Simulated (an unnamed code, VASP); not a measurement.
# Na3Cl: VASP beside the unnamed code

The input INCAR:

```
SYSTEM = Na3Cl
  PREC = Accurate
  ENCUT = 520
  EDIFF = 1E-7
  ISMEAR = -1
  SIGMA = 0.05
  LREAL = .FALSE.
  LASPH = .TRUE.
  NELM = 60
  ALGO = Normal
  ISIF = 2
  LWAVE = .FALSE.
  LCHARG = .FALSE.
  GGA = PS
  NBANDS = 22
```

KPOINTS

```
regular mesh
0
G
  8 8 3
  0 0 0
```

Contents of POSCAR:

```
Na3Cl
1.0
    3.5547948148      0.0000000000      0.0000000000
    0.0000000000      3.5547948148      0.0000000000
    0.0000000000      0.0000000000      9.6730313944
Cl Na
1 3
Direct
    0.0000000000      0.0000000000      0.0000000000
    0.5000000000      0.5000000000      0.1743329800
    0.5000000000      0.5000000000      0.8256670200
    0.0000000000      0.0000000000      0.5000000000
```

File input.yaml:

```yaml
crystal:
  lattice:
    - [3.5547948148, 0.0, 0.0]
    - [0.0, 3.5547948148, 0.0]
    - [0.0, 0.0, 9.6730313944]
  atoms:
    - { symbol: Cl, position: [0.0, 0.0, 0.0] }
    - { symbol: Na, position: [0.5, 0.5, 0.17433298] }
    - { symbol: Na, position: [0.5, 0.5, 0.82566702] }
    - { symbol: Na, position: [0.0, 0.0, 0.5] }
hamiltonian:
  xc: pbesol
  pseudopotentials: { kind: paw }
kpoints:
  mp_grid: { grid: [8, 8, 3] }
scf:
  occupations: { method: fermi_dirac, width: 0.05 }
output:
  forces: true
  stress: true
  eigenvalues: true
```

Alike in both runs: task single point; functional PBEsol; k mesh 8 × 8 × 3; occupations fermi-dirac, width 0.05 eV; no spin polarisation.

|  | VASP | unnamed code |
| --- | --- | --- |
| version | VASP 6.6.1 | unnamed code |
| potentials or method | VASP PAW PBE potentials, release 64 (Cl, Na_pv) | unnamed-code PAW |
| plane-wave cutoff (eV) | 520 | 420 |
| valence electrons in the cell | 28 | 34 |

```csv
,VASP,unnamed code,unnamed code less VASP
gap on the k mesh at the Fermi level (eV),none,none,-
pressure (GPa),-0.6,-0.6,0.00
```

VASP's potentials were made for PBE, not for PBEsol. A gap of «none» marks a metal or a gap that the smearing closes. The functional is the same, so the differences come from potentials, cutoffs and numerics. VASP's potentials hold 28 valence electrons a cell and the unnamed code's 34, so a difference there can come from the potentials and not from the codes.

Time and hardware:

- unnamed code: 1.6 s of wall time on 2 threads of an Intel Xeon Platinum 8375C (Ice Lake), started by `dft run input.yaml --threads 2 --pin off --max-ram 5632MiB --backend cpu --events-out ev --progress --plain --runs-dir out`.

Each run was timed once on a shared host, so it is rough. A run may also have computed things that aren't shown. The unnamed code was a development build. These times show the scale of the cost.
